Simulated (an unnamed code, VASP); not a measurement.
One calculation of Al6N, two programs

The input INCAR:

```
ALGO = Normal
DIPOL = 0.5 0.5 0.307
EDIFF = 1E-6
ENCUT = 520
GGA = PE
IDIPOL = 3
ISIF = 2
ISMEAR = 0
LASPH = True
LCHARG = True
LDIPOL = True
LELF = True
LREAL = False
LVACPOTAV = True
LVHAR = True
LWAVE = False
NBANDS = 36
NELM = 80
PREC = Accurate
SIGMA = 0.1
```

The input KPOINTS:

```
k-points
0
Gamma
  5 5 1
```

POSCAR

```
Al6N
1.0
    5.7143028096      0.0000000000      0.0000000000
    0.0000000000      5.7143028096      0.0000000000
    0.0000000000      0.0000000000     22.1750227687
Al N
12 2
Direct
    0.2500000000      0.2500000000      0.1803831293
    0.2500000000      0.7500000000      0.1803831293
    0.7500000000      0.2500000000      0.1803831293
    0.7500000000      0.7500000000      0.1803831293
    0.0000000000      0.0000000000      0.2744094920
    0.0000000000      0.5000000000      0.2744094920
    0.5000000000      0.0000000000      0.2744094920
    0.5000000000      0.5000000000      0.2744094920
    0.2500000000      0.2500000000      0.3686590473
    0.2500000000      0.7500000000      0.3686590473
    0.7500000000      0.2500000000      0.3686590473
    0.7500000000      0.7500000000      0.3686590473
    0.4037502879      0.5000000000      0.5039463943
    0.5962497121      0.5000000000      0.5039463943
```

Input for the unnamed code:

```yaml
crystal:
  lattice:
    - [5.7143028096, 0.0, 0.0]
    - [0.0, 5.7143028096, 0.0]
    - [0.0, 0.0, 22.1750227687]
  atoms:
    - { symbol: Al, position: [0.25, 0.25, 0.1803831293] }
    - { symbol: Al, position: [0.25, 0.75, 0.1803831293] }
    - { symbol: Al, position: [0.75, 0.25, 0.1803831293] }
    - { symbol: Al, position: [0.75, 0.75, 0.1803831293] }
    - { symbol: Al, position: [0.0, 0.0, 0.274409492] }
    - { symbol: Al, position: [0.0, 0.5, 0.274409492] }
    - { symbol: Al, position: [0.5, 0.0, 0.274409492] }
    - { symbol: Al, position: [0.5, 0.5, 0.274409492] }
    - { symbol: Al, position: [0.25, 0.25, 0.3686590473] }
    - { symbol: Al, position: [0.25, 0.75, 0.3686590473] }
    - { symbol: Al, position: [0.75, 0.25, 0.3686590473] }
    - { symbol: Al, position: [0.75, 0.75, 0.3686590473] }
    - { symbol: "N", position: [0.4037502879, 0.5, 0.5039463943] }
    - { symbol: "N", position: [0.5962497121, 0.5, 0.5039463943] }
basis:
  ecutwfc: 420
kpoints:
  mp_grid: { grid: [5, 5, 1] }
hamiltonian:
  xc: pbe
scf:
  occupations: { method: gaussian, width: 0.1 }
output:
  forces: true
  eigenvalues: true
efield:
  axis: 3
  dipole_correction: true
  ramp_width: 0.04
```

Alike in both runs: task single point; functional PBE; k mesh 5 × 5 × 1; occupations gaussian, width 0.1 eV; no spin polarisation.

```csv
,VASP,unnamed code
version,VASP 6.6.1,unnamed code
potentials or method,"VASP PAW PBE potentials, release 64 (Al, N)","scalar-relativistic, plane waves, PAW"
plane-wave cutoff (eV),520,420
valence electrons in the cell,46,46
```

|  | VASP | unnamed code | unnamed code less VASP |
| --- | --- | --- | --- |
| gap on the k mesh at the Fermi level (eV) | none | none | - |
| rms of the force components (eV/Å) | 0.542 | 0.159 | -0.3824 |
| work function, face that differs most (eV) | 4.38 | 4.38 | -0.003 |

Atom by atom the forces differ by 0.392 eV/Å (rms over components). A gap of «none» marks a metal or a gap that the smearing closes. One of these differences is far larger than is usual between the two programs; its cause wasn't traced.

Noted on VASP's run: the standard files for N, O and F lose accuracy on very short bonds.

How long it took:

|  | unnamed code | VASP |
| --- | --- | --- |
| wall time | 4.4 s | not given |
| run on | 4 threads | 1 core |
| processor | Intel Xeon Platinum 8175M (Skylake/Cascade Lake) | Intel Xeon Platinum 8259CL (Skylake/Cascade Lake) |
| launch command | `dft run input.yaml --threads 4 --pin off --max-ram 12288MiB --backend cpu --events-out ev --progress --plain --runs-dir out` | `mpirun -np 1 vasp_std > vasp.out` |

Each run was timed once on a shared host, so it is rough. A time includes anything else that the run computed. The unnamed code was a development build.
